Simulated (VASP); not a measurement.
A run of VASP 6.6.1 is set up as follows.

File POSCAR:

```
GaN
1.0
    4.5087646146     -0.1344680098      0.1454310270
    0.1344680098     -4.4387047563      0.1030130704
   -0.1454310270      0.1030130704     -3.9879499381
Ga N
4 4
Direct
   -0.0062385047     -0.0044704860      0.0009485276
    0.5127095139      0.4917684255      0.0249518233
    0.4990954627      0.0043516919      0.5003672462
   -0.0040272505      0.4944205552      0.4743621438
    0.7605558672      0.7406515910      0.7359680686
    0.2523451356      0.2594950797      0.7493163707
    0.2457686101      0.7504642582      0.2449586105
    0.7397911657      0.2633188846      0.2691272093
```

INCAR.step1

```
  PREC = Accurate
  ENCUT = 520
  ISMEAR = 0
  SIGMA = 0.05
  LREAL = F
  LASPH = T
  NELM = 60
  NBANDS = 46
  GGA = PE
  ALGO = Normal
  EDIFF = 1E-4
  LWAVE = T
  LCHARG = F
```

INCAR.step2

```
  PREC = Accurate
  ENCUT = 520
  EDIFF = 1E-6
  ISMEAR = 0
  SIGMA = 0.05
  LREAL = F
  LASPH = T
  NELM = 60
  ALGO = Normal
  ISIF = 2
  LWAVE = F
  LCHARG = F
  METAGGA = R2SCAN
  LMIXTAU = T
  NBANDS = 46
  ISTART = 1
```

Contents of KPOINTS:

```
regular mesh
0
Gamma
  6 6 6
```

Potentials or basis: VASP PAW PBE potentials, release 64 (Ga_d, N).

Run with:

```bash
$ cat potpaw_PBE.64/Ga_d/POTCAR potpaw_PBE.64/N/POTCAR > POTCAR
$ cp INCAR.step1 INCAR
$ mpirun -np 1 vasp_std > vasp.out
$ cp INCAR.step2 INCAR
$ mpirun -np 1 vasp_std > vasp.out
```

**Question.** What does it give for the pressure?

**Answer.** 41.1 GPa.

**Question.** Predict the band gap on the k mesh.

**Answer.** 2.22 eV.

**Question.** What does it give for the largest force?

**Answer.** 5.867 eV/Å.

Stress tensor (GPa, compression positive):
```
 38.53  15.09 -24.44
 15.09  40.31  10.53
-24.44  10.53  44.55
```

Caveat: the cell differs from its parent crystal (atoms moved at random and the cell strained at random); the stress differs along the axes, from 39 to 45 GPa; the PAW data sets were made with another functional, which shifts forces and pressure a little.

Timing: the r2SCAN single point behind this (8 atoms in its input) took 23 min of wall time on one MPI rank of Intel Xeon 8259CL. The host was shared, so the time is rough.
